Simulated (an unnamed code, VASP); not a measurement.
# Ta4Ag in VASP and in the unnamed code

File INCAR:

```
SYSTEM = Ta4Ag
PREC     = Accurate       ! precision mode
ENCUT    = 500            ! plane-wave cutoff, eV
EDIFF    = 1E-7           ! SCF threshold, eV
ISMEAR   = 0              ! smearing method
SIGMA    = 0.1            ! smearing width, eV
LREAL    = .FALSE.        ! projectors in reciprocal space
LASPH    = .TRUE.         ! aspherical terms in the spheres
NELM     = 120            ! most SCF steps
ALGO     = Normal         ! electronic algorithm
ISIF     = 3              ! what is computed and relaxed
LWAVE    = .FALSE.        ! write WAVECAR
LCHARG   = .FALSE.        ! write CHGCAR
GGA      = PE             ! functional
IBRION   = 2              ! ionic algorithm
NSW      = 90             ! ionic steps
EDIFFG   = -0.04          ! ionic threshold
GGA_COMPAT= .FALSE.      
NELMIN   = 4
```

File KPOINTS:

```
Automatic mesh
0
G
  4 4 4
  0 0 0
```

The input POSCAR:

```
Ta4Ag
1.0
    4.5286344700      0.0000000000      0.0000000000
    0.0000000000      4.5286344700      0.0000000000
    0.0000000000      0.0000000000      4.5286344700
Ta Ag
4 1
Direct
    0.0000000000      0.5000000000      0.5000000000
    0.5000000000      0.0000000000      0.5000000000
    0.5000000000      0.5000000000      0.0000000000
    0.0000000000      0.0000000000      0.0000000000
    0.5000000000      0.5000000000      0.5000000000
```

Input for the unnamed code:

```yaml
crystal:
  lattice:
    - [4.52863447, 0.0, 0.0]
    - [0.0, 4.52863447, 0.0]
    - [0.0, 0.0, 4.52863447]
  atoms:
    - { symbol: Ta, position: [0.0, 0.5, 0.5] }
    - { symbol: Ta, position: [0.5, 0.0, 0.5] }
    - { symbol: Ta, position: [0.5, 0.5, 0.0] }
    - { symbol: Ta, position: [0.0, 0.0, 0.0] }
    - { symbol: Ag, position: [0.5, 0.5, 0.5] }
basis:
  ecutwfc: 420
kpoints:
  mp_grid: { grid: [4, 4, 4] }
hamiltonian:
  xc: pbe
scf:
  occupations: { method: gaussian, width: 0.1 }
  lower_state_search: "off"
output:
  forces: true
  stress: true
  eigenvalues: true
relax:
  adjacent_minimum: "off"
  f_tol: 0.04
  max_steps: 70
  cell: { stress_tol: 0.4 }
```

Alike in both runs: task relaxation of cell and atoms; functional PBE; k mesh 4 × 4 × 4; occupations gaussian, width 0.1 eV; no spin polarisation.

|  | VASP | unnamed code |
| --- | --- | --- |
| version | VASP 6.6.1 | unnamed code |
| potentials or method | VASP PAW PBE potentials, release 64 (Ta_pv, Ag), cutoff 500 eV | scalar-relativistic, plane waves, PAW |
| valence electrons in the cell | 55 | 71 |

VASP gave:

* gap on the k mesh at the Fermi level, each at its own relaxed structure (eV): none
* relaxed volume (Å³/atom): 22.56
* relaxed cell length with the largest relative difference (Å): 4.832

**Question.** What did the unnamed code give for the same quantities?

**Answer.** gap on the k mesh at the Fermi level, each at its own relaxed structure (eV): none; relaxed volume (Å³/atom): 22.58; relaxed cell length with the largest relative difference (Å): 4.833.

A gap of «none» marks a metal or a gap that the smearing closes. VASP's potentials hold 55 valence electrons a cell and the unnamed code's 71, so a difference there can come from the potentials and not from the codes.

Spin-orbit coupling is off throughout. Noted on VASP's run: the volume moved by over 15 %.

Cost of the runs:

|  | VASP | unnamed code |
| --- | --- | --- |
| wall time | not given | 7.2 s |
| run on | 1 core | 1 thread |
| processor | Intel Xeon 8259CL | Intel Xeon 6975P-C (Granite Rapids) |
| launch command | `mpirun -np 1 vasp_std > vasp.out` | `dft run input.yaml --threads 1 --pin off --max-ram 2048MiB --backend cpu --events-out ev --progress --plain --runs-dir out` |

Each run was timed once on a host shared with other jobs, which can slow it. The unnamed code's time covers its whole relaxation, of 5 steps. The unnamed code was a development build.
